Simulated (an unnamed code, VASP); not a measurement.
## CsI in VASP and in the unnamed code

File INCAR:

```
SYSTEM = CsI
PREC     = Accurate       ! precision mode
ENCUT    = 500            ! plane-wave cutoff, eV
EDIFF    = 1E-6           ! SCF threshold, eV
ISMEAR   = -1             ! smearing method
SIGMA    = 0.01           ! smearing width, eV
LREAL    = .FALSE.        ! projectors in reciprocal space
LASPH    = .TRUE.         ! aspherical terms in the spheres
NELM     = 120            ! most SCF steps
ALGO     = Normal         ! electronic algorithm
ISIF     = 2              ! what is computed and relaxed
LWAVE    = .FALSE.        ! write WAVECAR
LCHARG   = .TRUE.         ! write CHGCAR
LELF     = .TRUE.         ! ELF
LVHAR    = .TRUE.       
NBANDS   = 15             ! bands
GGA_COMPAT= .FALSE.
```

File KPOINTS:

```
regular mesh
0
G
  7 7 7
  0 0 0
```

Contents of POSCAR:

```
CsI
1.0
    4.5667000000      0.0456670000      0.0456670000
    0.0456670000      4.5667000000      0.0456670000
    0.0456670000      0.0456670000      4.5667000000
Cs I
1 1
Direct
    0.0000000000      0.0000000000      0.0000000000
    0.5000000000      0.5000000000      0.5000000000
```

Input for the unnamed code:

```yaml
crystal:
  lattice:
    - [4.5667, 0.045667, 0.045667]
    - [0.045667, 4.5667, 0.045667]
    - [0.045667, 0.045667, 4.5667]
  atoms:
    - { symbol: Cs, position: [0.0, 0.0, 0.0] }
    - { symbol: I, position: [0.5, 0.5, 0.5] }
kpoints:
  mp_grid: { grid: [7, 7, 7] }
  band_path:
    path:
      - [0.0, 0.0, 0.0]
      - [0.5, 0.5, 0.5]
      - [0.5193194925, 0.4806805075, 0.5]
      - [0.5, -0.4806805075, 0.4806805075]
      - [0.5, 0.0, 0.0]
      - [0.0, 0.0, 0.0]
      - [0.4903402537, -0.4903402537, 0.0]
      - [0.5096597463, 0.0, 0.4903402537]
      - [0.5, 0.0, 0.5]
    npoints: 5
scf:
  occupations: { method: fermi_dirac, width: 0.01 }
hamiltonian:
  xc: lda
  pseudopotentials: { kind: all_electron, lapw: { basis_error: 0.00025 } }
output:
  forces: true
  stress: true
  eigenvalues: true
```

Change from the starting cell: equal xy, yz and zx shear strains of +2 %.

Alike in both runs: task single point; functional LDA; k mesh 7 × 7 × 7; occupations fermi-dirac, width 0.01 eV; no spin polarisation.

|  | VASP | unnamed code |
| --- | --- | --- |
| version | VASP 6.6.1 | unnamed code |
| potentials or method | VASP PAW LDA potentials, release 64 (Cs_sv, I), cutoff 500 eV | all-electron LAPW, scalar-relativistic |

```csv
,VASP,unnamed code,unnamed code less VASP
gap on the k mesh at the Fermi level (eV),3.56,3.55,-0.009
pressure (GPa),-1.3,-1.4,-0.04
"traceless stress, the component that is largest in VASP (GPa)",-0.08,-0.08,+0.003
```

LDA's correlation is that of Perdew and Zunger in VASP and of Perdew and Wang (1992) in the unnamed code. The unnamed code ran all-electron here, and VASP with PAW potentials.

Spin-orbit coupling is off throughout.

Cost of the runs:

- unnamed code: 22 s of wall time on 1 thread of an Arm Neoverse N1, started by `dft run input.yaml --threads 1 --pin off --max-ram 3072MiB --backend cpu --events-out ev --progress --plain --runs-dir out`.

Each time is that of a single run on a shared host, so it is rough. A run may also have computed things that aren't shown. The unnamed code was a development build.
